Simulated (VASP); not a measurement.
Here is a VASP 6.6.1 calculation.

INCAR

```
SYSTEM = Co
PREC = Accurate
ENCUT = 520
EDIFF = 1E-6
ISMEAR = -1
SIGMA = 0.05
LREAL = .False.
LASPH = .True.
NELM = 150
ALGO = Normal
ISIF = 2
LWAVE = .False.
LCHARG = .False.
ISPIN = 2
MAGMOM = 1.748 1.748 1.764 1.764
LORBIT = 11
LMAXMIX = 4
GGA = RP
NBANDS = 30
```

KPOINTS

```
Automatic mesh
0
Gamma
  16 16 5
  0 0 0
```

POSCAR

```
Co
1.0
    2.5185295581      0.0000000000      0.0000000000
   -1.2592647791      2.1811105775      0.0000000000
    0.0000000000      0.0000000000      8.1716783633
Co
4
Direct
    1.0000000000      1.0000000000      0.0000000000
    1.0000000000      1.0000000000      0.5000000000
    0.3333333333      0.6666666667      0.2500000000
    0.6666666667      0.3333333333      0.7500000000
```

Potentials or basis: VASP PAW PBE potentials, release 64 (Co).

Launch:

```console
$ cat potpaw_PBE.64/Co/POTCAR > POTCAR
$ mpirun -np 1 vasp_std > vasp.out
```

(1) What does it give for the net moment?

(2) What does it give for the site moments?

## Answers

(1) 6.63 μB per cell.

(2) Co +1.68, +1.70 (each value once) μB.

Time and hardware: the RPBE single point behind this (4 atoms in its input) needed 2.9 min of wall time on one MPI rank of AMD EPYC 9R45 (Zen 5). The host was shared with other jobs, which can slow a run.
